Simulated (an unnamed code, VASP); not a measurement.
# ZnSe: VASP beside the unnamed code

```
CELL_PARAMETERS angstrom
4.04220 0.00000 0.00000
0.00000 4.04220 0.00000
0.00000 0.00000 4.62540
ATOMIC_POSITIONS crystal
Zn 0.00000 0.00000 0.00000
Zn 0.50000 0.50000 0.00000
Se 0.00000 0.50000 0.27970
Se 0.50000 0.00000 0.72030
```

Alike in both runs: task single point; functional LDA; k mesh 8 × 8 × 6; occupations gaussian, width 0.05 eV; no spin polarisation.

```csv
,VASP,unnamed code
version,VASP 6.6.1,unnamed code
potentials or method,"VASP PAW LDA potentials, release 64 (Zn, Se), cutoff 520 eV","scalar-relativistic, plane waves, PAW"
valence electrons in the cell,36,56
```

|  | VASP | unnamed code | unnamed code less VASP |
| --- | --- | --- | --- |
| gap on the k mesh at the Fermi level (eV) | 0.73 | 0.75 | +0.013 |
| least direct gap on the mesh (eV) | 0.73 | 0.75 | +0.013 |
| pressure (GPa) | 8.3 | 7.7 | -0.63 |
| traceless stress, the component that is largest in VASP (GPa) | 1.25 | 1.35 | +0.104 |
| rms of the force components (eV/Å) | 0.585 | 0.552 | -0.0322 |

LDA's correlation is that of Perdew and Zunger in VASP and of Perdew and Wang (1992) in the unnamed code. Atom by atom the forces differ by 0.032 eV/Å (rms over components). VASP's potentials hold 36 valence electrons a cell and the unnamed code's 56, so a difference there can come from the potentials and not from the codes.

Time and hardware:

- unnamed code: 28 s of wall time on 1 thread of an Arm Neoverse N1, started by `dft run input.yaml --threads 1 --pin off --max-ram 2048MiB --backend cpu --events-out ev --progress --plain --runs-dir out`.

Each run was timed once on a host shared with other jobs, which can slow it. A run may also have computed things that aren't shown. The unnamed code was a development build.
